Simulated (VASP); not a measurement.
Here is a VASP 6.6.1 calculation.

Contents of INCAR:

```
  ALGO = Normal
  EDIFF = 1E-7
  EDIFFG = -0.01
  ENCUT = 500
  GGA = PE
  GGA_COMPAT = F
  IBRION = 2
  ISIF = 3
  ISMEAR = 0
  LASPH = T
  LCHARG = F
  LREAL = F
  LWAVE = F
  NELM = 120
  NELMIN = 4
  NSW = 100
  PREC = Accurate
  SIGMA = 0.1
```

KPOINTS

```
k-points
0
Gamma
  6 6 6
```

File POSCAR:

```
MoW3
1.0
    5.0745558276      0.0000000000      0.0000000000
    0.0000000000      5.0745558276      0.0000000000
    0.0000000000      0.0000000000      5.0745558276
Mo W
2 6
Direct
    0.5000000000      0.5000000000      0.5000000000
    0.0000000000      0.0000000000      0.0000000000
    0.5000000000      0.2500000000      0.0000000000
    0.5000000000      0.7500000000      0.0000000000
    0.2500000000      0.0000000000      0.5000000000
    0.7500000000      0.0000000000      0.5000000000
    0.0000000000      0.5000000000      0.2500000000
    0.0000000000      0.5000000000      0.7500000000
```

Potentials or basis: VASP PAW PBE potentials, release 64 (Mo_sv, W_sv).

Command:

```bash
$ cat potpaw_PBE.64/Mo_sv/POTCAR potpaw_PBE.64/W_sv/POTCAR > POTCAR
$ mpirun -np 1 vasp_std > vasp.out
```

(1) What does it give for the band gap on the k mesh?

Results:

(1) zero (bands 56 and 57 overlap by 1.00 eV).

Caveat: the relaxation stopped at its first step, so nothing moved; spin-orbit coupling is left out, which moves the levels of the heavy elements.

The PBE cell relaxation behind this (8 atoms in its input) took 3.7 min (wall time) on one MPI rank of virtual AMD Turin. The host was shared, so the time is rough.
